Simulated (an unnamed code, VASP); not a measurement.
**One calculation of SnSe5, two programs**

```
CELL_PARAMETERS angstrom
6.47248 0.00000 0.00000
-3.23624 5.60533 0.00000
0.00000 0.00000 3.91396
ATOMIC_POSITIONS crystal
Sn 0.00000 0.00000 0.50000
Se 0.33333 0.66667 0.50000
Se 0.00000 0.65042 0.00000
Se 0.65042 0.00000 0.00000
Se 0.34958 0.34958 0.00000
Se 0.66667 0.33333 0.50000
```

Change from the starting cell: species swapped into the La5Mg type (P-62m, No. 189).

Alike in both runs: functional PBE; k mesh 6 × 6 × 10; occupations gaussian, width 0.1 eV; no spin polarisation.

The unnamed code relaxed the structure, and its values are those at the end. VASP's run is a single point on that final structure, the one shown.

|  | VASP | unnamed code |
| --- | --- | --- |
| version | VASP 6.6.1 | unnamed code |
| potentials or method | VASP PAW PBE potentials, release 64 (Sn_d, Se) | scalar-relativistic, plane waves, PAW |
| plane-wave cutoff (eV) | 520 | 420 |
| valence electrons in the cell | 44 | 94 |

|  | VASP | unnamed code | unnamed code less VASP |
| --- | --- | --- | --- |
| gap on the k mesh at the Fermi level (eV) | none | none | - |
| pressure (GPa) | 0.0 | 0.0 | -0.01 |

A gap of «none» marks a metal or a gap that the smearing closes. VASP's potentials hold 44 valence electrons a cell and the unnamed code's 94, so a difference there can come from the potentials and not from the codes.

Run times:

- unnamed code: 222 s of wall time on 1 thread of an Arm Neoverse V1, started by `dft run input.yaml --threads 1 --pin off --max-ram 2560MiB --backend cpu --events-out ev --progress --plain --runs-dir out`.

Each run was timed once on a shared host, so it is rough. The unnamed code's time covers its whole relaxation, of 6 steps. The unnamed code was a development build. These times show the scale of the cost.
